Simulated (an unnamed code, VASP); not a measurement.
# MgO: VASP beside the unnamed code

POSCAR

```
MgO
1.0
    0.0194450486      2.1021674168      2.1021674168
    2.1021674168      0.0194450486      2.1021674168
    2.1216124654      2.1216124654      0.0000000000
Mg O
1 1
Direct
    0.0000000000      0.0000000000      0.0000000000
    0.5000000000      0.5000000000      0.5000000000
```

The input INCAR.step1:

```
ALGO = Normal
EDIFF = 1E-5
ENCUT = 520
GGA = PE
ISIF = 2
ISMEAR = 0
LASPH = T
LCHARG = F
LREAL = F
LWAVE = T
NBANDS = 11
NELM = 60
PREC = Accurate
SIGMA = 0.01
```

INCAR.step2

```
ALGO = Normal
EDIFF = 1E-6
ENCUT = 520
GGA = PE
HFSCREEN = 0.2079
ISIF = 2
ISMEAR = 0
ISTART = 1
LASPH = T
LCHARG = F
LHFCALC = T
LREAL = F
LWAVE = F
NBANDS = 11
NELM = 60
PREC = Accurate
PRECFOCK = Normal
SIGMA = 0.01
```

The input KPOINTS:

```
k-points
0
Gamma
  8 8 8
```

Input for the unnamed code:

```yaml
crystal:
  lattice:
    - [0.0194450486, 2.1021674168, 2.1021674168]
    - [2.1021674168, 0.0194450486, 2.1021674168]
    - [2.1216124654, 2.1216124654, 0.0]
  atoms:
    - { symbol: Mg, position: [0.0, 0.0, 0.0] }
    - { symbol: O, position: [0.5, 0.5, 0.5] }
kpoints:
  mp_grid: { grid: [8, 8, 8] }
  band_path:
    path:
      - [0.0, 0.0, 0.0]
      - [0.5, 0.0, 0.5]
      - [0.625, 0.25, 0.625]
      - [0.375, 0.375, 0.75]
      - [0.5, 0.5, 0.5]
      - [0.5, 0.25, 0.75]
    npoints: 1
hamiltonian:
  xc: hse06
scf:
  occupations: { method: fixed }
  n_extra_bands: 4
output:
  forces: true
  stress: true
  eigenvalues: true
```

Change from the starting cell: shear_xy strain +1.9%.

Alike in both runs: task single point; functional HSE06; k mesh 8 × 8 × 8; no spin polarisation.

```csv
,VASP,unnamed code
version,VASP 6.6.1,unnamed code
potentials or method,"VASP PAW PBE potentials, release 64 (Mg, O)","plane waves, PAW"
plane-wave cutoff (eV),520,420
occupations,"gaussian, width 0.01 eV",fixed
valence electrons in the cell,8,16
```

|  | VASP | unnamed code | unnamed code less VASP |
| --- | --- | --- | --- |
| gap on the k mesh at the Fermi level (eV) | 6.42 | 6.47 | +0.046 |
| pressure (GPa) | -0.6 | -0.3 | +0.30 |
| traceless stress, the component that is largest in VASP (GPa) | -2.88 | -2.87 | +0.007 |

VASP's potentials hold 8 valence electrons a cell and the unnamed code's 16, so a difference there can come from the potentials and not from the codes. The unnamed code's warnings: stress exchange threshold loose, stress scf threshold loose.

How long it took:

- unnamed code: 20 s of wall time on 4 threads (processor not recorded), started by `dft run input.yaml --threads 4 --pin off --max-ram 3686MiB --backend cpu --events-out ev --progress --plain --runs-dir out`.

Each run was timed once on a host shared with other jobs, which can slow it. A run may also have computed things that aren't shown. The unnamed code was a development build. These times show the scale of the cost.
